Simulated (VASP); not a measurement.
A run of VASP 6.6.1 is set up as follows.

INCAR

```
PREC = Accurate ; ENCUT = 520
EDIFF = 1E-7 ; ISMEAR = -1
SIGMA = 0.1 ; LREAL = False
LASPH = True ; NELM = 60
ALGO = Normal ; ISIF = 2
LWAVE = False ; LCHARG = False
GGA = CA ; NBANDS = 22
```

The input KPOINTS:

```
Automatic mesh
0
Gamma
  11 11 3
```

File POSCAR:

```
Na
1.0
    3.6249587456      0.0000000000      0.0000000000
   -1.8124793728      3.1393063613      0.0000000000
    0.0000000000      0.0000000000     11.7672830842
Na
4
Direct
    0.0000000000      0.0000000000      0.0000000000
    0.0000000000      0.0000000000      0.5000000000
    0.3333333333      0.6666666667      0.2500000000
    0.6666666667      0.3333333333      0.7500000000
```

Potentials or basis: VASP PAW LDA potentials, release 64 (Na_pv).

Command:

```sh
$ cat potpaw_LDA.64/Na_pv/POTCAR > POTCAR
$ mpirun -np 1 vasp_std > vasp.out
```

Q: Predict the pressure.

A: 0.0 GPa.

Q: Predict the band gap on the k mesh.

A: Zero (bands 14 and 15 overlap by 3.62 eV).

Stress tensor (GPa, compression positive):
```
-0.11  0.00  0.00
 0.00 -0.11  0.00
 0.00  0.00  0.15
```

The LDA single point behind this (4 atoms in its input) needed 2.1 min on one MPI rank of Intel Xeon 8259CL. The host was shared, so the time is rough.
